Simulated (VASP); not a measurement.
Input of a VASP 6.6.1 run:

INCAR

```
SYSTEM = Al6N
PREC     = Accurate       ! precision mode
ENCUT    = 520            ! plane-wave cutoff, eV
EDIFF    = 1E-6           ! SCF threshold, eV
ISMEAR   = 0              ! smearing method
SIGMA    = 0.1            ! smearing width, eV
LREAL    = .FALSE.        ! projectors in reciprocal space
LASPH    = .TRUE.         ! aspherical terms in the spheres
NELM     = 100            ! most SCF steps
ALGO     = Normal         ! electronic algorithm
ISIF     = 2              ! what is computed and relaxed
LWAVE    = .FALSE.        ! write WAVECAR
LCHARG   = .TRUE.         ! write CHGCAR
LDIPOL   = .TRUE.       
IDIPOL   = 3            
DIPOL    = 0.5 0.5 0.344
GGA      = PE             ! functional
LELF     = .TRUE.         ! ELF
LVHAR    = .TRUE.       
LVACPOTAV= .TRUE.       
NBANDS   = 36             ! bands
```

KPOINTS

```
Automatic mesh
0
G
  6 6 1
  0 0 0
```

POSCAR

```
Al6N
1.0
    5.7135165839      0.0000000000      0.0000000000
   -2.8567582919      4.9480505066      0.0000000000
    0.0000000000      0.0000000000     21.2013781942
Al N
12 2
Direct
    0.3333333333      0.1666666667      0.1886669802
    0.3333333333      0.6666666667      0.1886669802
    0.8333333333      0.1666666667      0.1886669802
    0.8333333333      0.6666666667      0.1886669802
    0.1666666667      0.3333333333      0.2971844467
    0.1666666667      0.8333333333      0.2971844467
    0.6666666667      0.3333333333      0.2971844467
    0.6666666667      0.8333333333      0.2971844467
    0.0000000000      0.0000000000      0.4056990124
    0.0000000000      0.5000000000      0.4056990124
    0.5000000000      0.0000000000      0.4056990124
    0.5000000000      0.5000000000      0.4056990124
    0.2500000000      0.1666666667      0.6000777406
    0.2500000000      0.1666666667      0.6520686180
```

Potentials or basis: VASP PAW PBE potentials, release 64 (Al, N).

Command:

```console
$ cat potpaw_PBE.64/Al/POTCAR potpaw_PBE.64/N/POTCAR > POTCAR
$ mpirun -np 1 vasp_std > vasp.out
```

Question: Predict the largest force.

Answer: 1.746 eV/Å.

Question: What does it give for the band gap on the k mesh?

Answer: Zero (bands 23 and 24 overlap by 1.02 eV).

Forces in eV/Å, atoms in the order of the input:
```
Al  -0.001  0.000  0.003
Al   0.000  0.000  0.004
Al   0.001  0.000  0.004
Al   0.001  0.000  0.004
Al   0.002 -0.002 -0.002
Al  -0.001  0.002 -0.001
Al  -0.002 -0.001 -0.001
Al   0.001  0.000  0.003
Al   0.004  0.003 -0.002
Al   0.001  0.000 -0.003
Al  -0.004  0.003 -0.003
Al   0.000 -0.004 -0.003
N   -0.001  0.000 -1.746
N    0.000  0.000  1.745
```

Caveat: the standard files for N, O and F lose accuracy on very short bonds.

Run time: the PBE single point behind this (14 atoms in its input) took 34 min on one MPI rank of Intel Xeon 8259CL. The host was shared, so the time is rough.
